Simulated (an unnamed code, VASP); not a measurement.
## Two plane-wave programs on Mg7Se

Contents of INCAR:

```
SYSTEM = Mg7Se
  PREC = Accurate
  ENCUT = 600
  EDIFF = 1E-6
  ISMEAR = 0
  SIGMA = 0.1
  LREAL = .FALSE.
  LASPH = .TRUE.
  NELM = 80
  ALGO = Fast
  ISIF = 3
  LWAVE = .FALSE.
  LCHARG = .FALSE.
  GGA = PE
  IBRION = 2
  NSW = 100
  EDIFFG = -0.01
```

The input KPOINTS:

```
Automatic mesh
0
G
  10 10 2
  0 0 0
```

The input POSCAR:

```
Mg7Se
1.0
    3.0357328141     -1.7813186958      0.0000000000
    3.0357328141      1.7813186958      0.0000000000
   -0.0682758062      0.0000000000     17.9437508397
Mg Se
7 1
Direct
    0.6647649790      0.6647649790      0.3650476594
    0.0000000000      0.0000000000      0.5000000000
    0.3352350210      0.3352350210      0.6349523406
    0.3346535582      0.3346535582      0.9052603713
    0.9986918241      0.9986918241      0.7686318493
    0.6653464418      0.6653464418      0.0947396287
    0.0013081759      0.0013081759      0.2313681507
    0.0000000000      0.0000000000      0.0000000000
```

Input for the unnamed code:

```yaml
crystal:
  lattice:
    - [3.0357328141, -1.7813186958, 0.0]
    - [3.0357328141, 1.7813186958, 0.0]
    - [-0.0682758062, 0.0, 17.9437508397]
  atoms:
    - { symbol: Mg, position: [0.664764979, 0.664764979, 0.3650476594] }
    - { symbol: Mg, position: [0.0, 0.0, 0.5] }
    - { symbol: Mg, position: [0.335235021, 0.335235021, 0.6349523406] }
    - { symbol: Mg, position: [0.3346535582, 0.3346535582, 0.9052603713] }
    - { symbol: Mg, position: [0.9986918241, 0.9986918241, 0.7686318493] }
    - { symbol: Mg, position: [0.6653464418, 0.6653464418, 0.0947396287] }
    - { symbol: Mg, position: [0.0013081759, 0.0013081759, 0.2313681507] }
    - { symbol: Se, position: [0.0, 0.0, 0.0] }
basis:
  ecutwfc: 420
kpoints:
  mp_grid: { grid: [10, 10, 2] }
hamiltonian:
  xc: pbe
scf:
  occupations: { method: gaussian, width: 0.1 }
output:
  forces: true
  stress: true
  eigenvalues: true
relax:
  adjacent_minimum: "off"
  f_tol: 0.01
  max_steps: 80
  cell: { stress_tol: 0.05 }
```

Change from the starting cell: the structure that the rattled cell fell into.

Alike in both runs: task relaxation of cell and atoms; functional PBE; k mesh 10 × 10 × 2; occupations gaussian, width 0.1 eV; no spin polarisation.

```csv
,VASP,unnamed code
version,VASP 6.6.1,unnamed code
potentials or method,"VASP PAW PBE potentials, release 64 (Mg, Se)","scalar-relativistic, plane waves, PAW"
plane-wave cutoff (eV),600,420
valence electrons in the cell,20,86
```

|  | VASP | unnamed code | unnamed code less VASP |
| --- | --- | --- | --- |
| gap on the k mesh at the Fermi level, each at its own relaxed structure (eV) | none | none | - |
| relaxed volume (Å³/atom) | 24.15 | 24.21 | +0.056 |
| relaxed length of the cell vector where the two differ most in proportion (Å) | 18.084 | 18.106 | +0.0220 |

A gap of «none» marks a metal or a gap that the smearing closes. VASP's potentials hold 20 valence electrons a cell and the unnamed code's 86, so a difference there can come from the potentials and not from the codes.

Run times:

|  | unnamed code | VASP |
| --- | --- | --- |
| wall time | 72 s | not given |
| run on | 1 thread | 1 core |
| processor | Intel Xeon 6975P-C (Granite Rapids) | virtual AMD Turin |
| launch command | `dft run input.yaml --threads 1 --pin off --max-ram 2560MiB --backend cpu --events-out ev --progress --plain --runs-dir out` | `mpirun -np 1 vasp_std > vasp.out` |

Each time is that of a single run on a host shared with other jobs, which can slow it. The unnamed code's time covers its whole relaxation, of 5 steps. The unnamed code was a development build. These times show the scale of the cost.
